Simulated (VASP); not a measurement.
# H (Fm-3m) in VASP: single point with PBEsol

Aim: the single point of H with PBEsol.

Everything below comes from runs of VASP 6.6.1. Logs are shortened: lines on timing, memory, paths and dates and some standing lists are left out, and cuts for length are marked.

## 1. The cell of the first run

Symmetry: Fm-3m, No. 225, cubic system. The conventional cell has a = 4.025 Å, b = 4.025 Å, c = 4.025 Å, α = 90.00°, β = 90.00°, γ = 90.00°. H (site symmetry m-3m) has 12 H at 2.85 Å within 3.7 Å.

## 2. Single point, PBEsol

The input, INCAR:

```
  ALGO = Normal
  EDIFF = 1E-6
  ENCUT = 500
  GGA = PS
  GGA_COMPAT = False
  ISIF = 2
  ISMEAR = -1
  LASPH = True
  LCHARG = False
  LREAL = False
  LWAVE = False
  NBANDS = 6
  NELM = 120
  PREC = Accurate
  SIGMA = 0.1
```

The input, KPOINTS:

```
k-points
0
Gamma
  12 12 12
```

The input, POSCAR:

```
H
1.0
    0.0000000000      2.0124790000      2.0124790000
    2.0124790000      0.0000000000      2.0124790000
    2.0124790000      2.0124790000      0.0000000000
H
1
Direct
    0.5000000000      0.5000000000      0.5000000000
```

Potentials or basis: VASP PAW PBE potentials, release 64 (H).

On the command line:

```bash
$ cat potpaw_PBE.64/H/POTCAR > POTCAR
$ mpirun -np 1 vasp_std > vasp.out
```

OUTCAR:

```text
EDIFF = 1E-6
   ENCUT = 500
   GGA = PS
   ISIF = 2
   ISMEAR = -1
   LASPH = True
   LREAL = False
   NELM = 120
   PREC = Accurate

 ion  position               nearest neighbor table
   1  0.500  0.500  0.500-

  LATTYP: Found a face centered cubic cell.
 ALAT       =     4.0249580000

  Lattice vectors:

 A1 = (   0.0000000000,   2.0124790000,   2.0124790000)
 A2 = (   2.0124790000,   0.0000000000,   2.0124790000)
 A3 = (   2.0124790000,   2.0124790000,   0.0000000000)

Analysis of symmetry for initial positions (statically):
=====================================================================
 Subroutine PRICEL returns:
 Original cell was already a primitive cell.

 Routine SETGRP: Setting up the symmetry group for a
 face centered cubic supercell.

 Subroutine GETGRP returns: Found 48 space group operations
 (whereof 48 operations were pure point group operations)
 out of a pool of 48 trial point group operations.

The static configuration has the point symmetry O_h .

Analysis of symmetry for dynamics (positions and initial velocities):
=====================================================================
 Subroutine PRICEL returns:
 Original cell was already a primitive cell.

 Routine SETGRP: Setting up the symmetry group for a
 face centered cubic supercell.

 Subroutine GETGRP returns: Found 48 space group operations
 (whereof 48 operations were pure point group operations)
 out of a pool of 48 trial point group operations.

The dynamic configuration has the point symmetry O_h .

 Subroutine INISYM returns: Found 48 space group operations
 (whereof 48 operations are pure point group operations),
 and found     1 'primitive' translations

----------------------------------------------------------------------------------------

                                     Primitive cell

  volume of cell :      16.3014

  direct lattice vectors                    reciprocal lattice vectors
     0.000000000  2.012479000  2.012479000    -0.248449797  0.248449797  0.248449797
     2.012479000  0.000000000  2.012479000     0.248449797 -0.248449797  0.248449797
     2.012479000  2.012479000  0.000000000     0.248449797  0.248449797 -0.248449797

  length of vectors
     2.846075096  2.846075096  2.846075096     0.430327672  0.430327672  0.430327672

  position of ions in fractional coordinates (direct lattice)
     0.500000000  0.500000000  0.500000000

  ion indices of the primitive-cell ions
   primitive index   ion index
                 1           1

----------------------------------------------------------------------------------------

 KPOINTS: k-points

Automatic generation of k-mesh.
 Grid dimensions read from file:
 generate k-points for:   12   12   12

 Generating k-lattice:

  Cartesian coordinates                     Fractional coordinates (reciprocal lattice)
    -0.020704150  0.020704150  0.020704150     0.083333333  0.000000000  0.000000000
     0.020704150 -0.020704150  0.020704150     0.000000000  0.083333333  0.000000000
     0.020704150  0.020704150 -0.020704150     0.000000000  0.000000000  0.083333333

  Length of vectors
     0.035860639  0.035860639  0.035860639

  Shift w.r.t. Gamma in fractional coordinates (k-lattice)
     0.000000000  0.000000000  0.000000000

 Subroutine IBZKPT returns following result:
 ===========================================

 Found     72 irreducible k-points:

 Following reciprocal coordinates:
            Coordinates               Weight
  0.000000  0.000000  0.000000      1.000000
  0.083333  0.000000  0.000000      8.000000
  0.166667  0.000000  0.000000      8.000000
  0.250000  0.000000  0.000000      8.000000
  0.333333  0.000000  0.000000      8.000000
  0.416667  0.000000  0.000000      8.000000
[... 16 lines left out ...]
  0.500000  0.166667  0.000000     24.000000
 -0.416667  0.166667  0.000000     24.000000
 [... further k-points ...]
   k-points           NKPTS =     72   k-points in BZ     NKDIM =     72   number of bands    NBANDS=      6
   number of dos      NEDOS =    301   number of ions     NIONS =      1
   total plane-waves  NPLWV =  13824
   dimension x,y,z NGX =    24 NGY =   24 NGZ =   24
   dimension x,y,z NGXF=    48 NGYF=   48 NGZF=   48
   ions per type =               1
   NGX,Y,Z   is equivalent  to a cutoff of  14.02, 14.02, 14.02 a.u.
   NGXF,Y,Z  is equivalent  to a cutoff of  28.04, 28.04, 28.04 a.u.
 SYSTEM =  unknown system
   PREC   = accura    normal or accurate (medium, high low for compatibility)
   ISTART =      0    job   : 0-new  1-cont  2-samecut
   ICHARG =      2    charge: 1-file 2-atom 10-const
   ISPIN  =      1    spin polarized calculation?
   LNONCOLLINEAR =      F non collinear calculations
   LSORBIT =      F    spin-orbit coupling
   LASPH  =      T    aspherical Exc in radial PAW
   ENCUT  =  500.0 eV  36.75 Ry    6.06 a.u.   5.19  5.19  5.19*2*pi/ulx,y,z
   NELM   =    120;   NELMIN=  2; NELMDL= -5     # of ELM steps
   EDIFF  = 0.1E-05   stopping-criterion for ELM
   LREAL  =      F    real-space projection
   EDIFFG = 0.1E-04   stopping-criterion for IOM
   NSW    =      0    number of steps for IOM
   IBRION =     -1    ionic relax: 0-MD 1-quasi-New 2-CG
   NFREE  =      0    steps in history (QN), initial steepest desc. (CG)
   ISIF   =      2    stress and relaxation
   ISYM   =      2    0-nonsym 1-usesym 2-fastsym
   POTIM  = 0.5000    time-step for ionic-motion
   TEBEG  =    0.0;   TEEND  =   0.0 temperature during run
   PSTRESS=    0.0 pullay stress
   NELECT =       1.0000    total number of electrons
   NUPDOWN=      -1.0000    fix difference up-down
   EMIN   =  10.00;   EMAX   =-10.00  energy-range for DOS
   EFERMI =   0.00;   METHOD = LEGACY
   ISMEAR =    -1;   SIGMA  =   0.10  broadening in eV -4-tet -1-fermi 0-gaus
   EFERMI_NEDOS =   21; number of points for ismear=-14 and -15
   IALGO  =     38    algorithm
   IMIX   =      4    mixing-type and parameters
     AMIX     =   0.40;   BMIX     =  1.00
     AMIX_MAG =   1.60;   BMIX_MAG =  1.00
  volume/ion in A,a.u.               =      16.30       110.01
  Fermi-wavevector in a.u.,A,eV,Ry     =   0.645654  1.220110  5.671856  0.416870
  Thomas-Fermi vector in A             =   1.713381
   LORBIT       =      0    0 simple, 1 ext, 2 COOP (PROOUT), +10 PAW based schemes
   GGA     = PS    functional components
   LHFCALC =     F    Hartree Fock is set to
   AEXX    =    0.0000 exact exchange contribution
   IVDW    =     0    specifies the selected vdW correction
   LEPSILON=     F    determine dielectric tensor
   LRPA    =     F    only Hartree local field effects (RPA)
 non-spin polarized calculation
  energy-cutoff  :      500.00
  volume of cell :       16.30
 maximum number of plane-waves:       432
 NGX is ok and might be reduce to    24
   NGX = 11   NGY = 11   NGZ = 11

 number of electron       1.0000000 magnetization

 Free energy of the ion-electron system (eV)
  ---------------------------------------------------
  ext. energy  EPLUGINS =         0.00000000
  ---------------------------------------------------
  free energy    TOTEN  =        -0.79921558 eV

  energy without entropy =       -0.77919101  energy(sigma->0) =       -0.78920329

 E-fermi :  -4.6182     XC(G=0):  -6.1067

 val. band max:       -4.6503334399   @ k =   0.5000   0.0000   0.0000
 cond. band min:      -4.6050815716   @ k =   0.5000   0.0833   0.0000
 fundamental gap:      0.0452518683
 Fermi energy:        -4.6181869556

 k-point     1 :       0.0000    0.0000    0.0000
  band No.  band energies     occupation
      1      -8.4561      2.00000
      2      10.6696      0.00000
      3      20.6001      0.00000
      4      20.6001      0.00000
      5      20.6001      0.00000
      6      22.9075      0.00000

 k-point     2 :       0.0833    0.0000    0.0000
  band No.  band energies     occupation
      1      -8.2944      2.00000
      2      10.1890      0.00000
      3      18.5982      0.00000
      4      20.0138      0.00000
      5      20.0138      0.00000
      6      22.7445      0.00000

 k-point     3 :       0.1667    0.0000    0.0000
  band No.  band energies     occupation
      1      -7.8171      2.00000
      2       8.7979      0.00000
      3      16.1905      0.00000
      4      19.1906      0.00000
      5      19.1906      0.00000
      6      23.7270      0.00000

 k-point     4 :       0.2500    0.0000    0.0000
  band No.  band energies     occupation
      1      -7.0542      2.00000
      2       6.7597      0.00000
      3      14.6164      0.00000
      4      18.6094      0.00000
      5      18.6094      0.00000
      6      23.5571      0.00000

 k-point     5 :       0.3333    0.0000    0.0000
  band No.  band energies     occupation
      1      -6.0836      2.00000
      2       4.5756      0.00000
      3      13.7118      0.00000
      4      18.3201      0.00000
      5      18.3201      0.00000
      6      22.3473      0.00000

 k-point     6 :       0.4167    0.0000    0.0000
  band No.  band energies     occupation
      1      -5.1150      1.98618
      2       2.7809      0.00000
      3      13.2466      0.00000
      4      18.2686      0.00000
      5      18.2686      0.00000
      6      21.2861      0.00000

 k-point     7 :       0.5000    0.0000    0.0000
  band No.  band energies     occupation
      1      -4.6503      1.15936
      2       2.0276      0.00000
      3      13.1027      0.00000
      4      18.2949      0.00000
      5      18.2949      0.00000
      6      20.8858      0.00000

 k-point     8 :       0.0833    0.0833    0.0000
  band No.  band energies     occupation
      1      -8.2405      2.00000
      2      10.0847      0.00000
      3      18.7683      0.00000
      4      18.7683      0.00000
      5      20.4110      0.00000
      6      21.5057      0.00000
[... 91 lines left out ...]
 k-point    19 :       0.1667    0.1667    0.0000
  band No.  band energies     occupation
      1      -7.6050      2.00000
      2       8.7800      0.00000
      3      16.5878      0.00000
      4      16.5878      0.00000
      5      18.1007      0.00000
      6      20.6350      0.00000

 k-point    20 :       0.2500    0.1667    0.0000
  band No.  band energies     occupation
      1      -7.0424      2.00000
      2       7.7174      0.00000
      3      14.4231      0.00000
      4      15.7763      0.00000
      5      18.2145      0.00000
      6      19.3288      0.00000

 k-point    21 :       0.3333    0.1667    0.0000
  band No.  band energies     occupation
      1      -6.2257      2.00000
      2       6.1117      0.00000
      3      12.4763      0.00000
      4      15.3313      0.00000
      5      16.8179      0.00000
      6      21.2685      0.00000

 k-point    22 :       0.4167    0.1667    0.0000
  band No.  band energies     occupation
      1      -5.2692      1.99703
      2       4.3460      0.00000
      3      11.1865      0.00000
      4      15.2582      0.00000
      5      15.8602      0.00000
      6      22.8018      0.00000

 k-point    23 :       0.5000    0.1667    0.0000
  band No.  band energies     occupation
      1      -4.4607      0.34291
      2       3.0118      0.00000
      3      10.3731      0.00000
      4      15.4717      0.00000
      5      15.5566      0.00000
      6      22.4426      0.00000

 k-point    24 :      -0.4167    0.1667    0.0000
  band No.  band energies     occupation
      1      -4.3180      0.09469
      2       2.7905      0.00000
      3       9.9498      0.00000
      4      15.6075      0.00000
      5      16.2210      0.00000
      6      22.0594      0.00000

 [... further k-points ...]

------------------------ aborting loop because EDIFF is reached ----------------------------------------

  FORCE on cell =-STRESS in cart. coord.  units (eV):
  Direction    XX          YY          ZZ          XY          YZ          ZX
  --------------------------------------------------------------------------------------
  -------------------------------------------------------------------------------------
  Total       -0.9477590     -0.9477590     -0.9477590     -0.0000000     -0.0000000      0.0000000
  in kB      -93.1503391    -93.1503391    -93.1503391     -0.0000000     -0.0000000      0.0000000
  external PRESSURE =     -93.1503391 kB  Pullay stress =       0.0000000 kB

 VOLUME and BASIS-vectors are now :
 -----------------------------------------------------------------------------
  energy-cutoff  :      500.00
  volume of cell :       16.30
      direct lattice vectors                 reciprocal lattice vectors
     0.000000000  2.012479000  2.012479000    -0.248449797  0.248449797  0.248449797
     2.012479000  0.000000000  2.012479000     0.248449797 -0.248449797  0.248449797
     2.012479000  2.012479000  0.000000000     0.248449797  0.248449797 -0.248449797

 POSITION                                       TOTAL-FORCE (eV/Angst)
 -----------------------------------------------------------------------------------
      2.01248      2.01248      2.01248         0.000000      0.000000      0.000000
 -----------------------------------------------------------------------------------
    total drift:                               -0.000000     -0.000000      0.000000

  FREE ENERGIE OF THE ION-ELECTRON SYSTEM (eV)
  ---------------------------------------------------
  free  energy   TOTEN  =        -0.7992155791 eV

  energy  without entropy=       -0.7791910079  energy(sigma->0) =       -0.78920329
```

It took 3.9 s on 1 thread of AMD EPYC 9R45 (Zen 5), shared host; peak memory 0.09 GiB.

What came out:

```yaml
Free_energy: -0.7992 eV
Pressure: -9.3 GPa
Band_gap_on_the_k_mesh: zero (an odd number of electrons rules out a gap without spin polarisation)
```

Caveat: the cell stands under tension; the atoms stand far beyond bonding distance, and open shells without spin polarisation read as a metal; the PAW data sets were made with another functional, which shifts forces and pressure a little.

The gap in the log of VASP goes by the Fermi energy; the results here count the filled bands.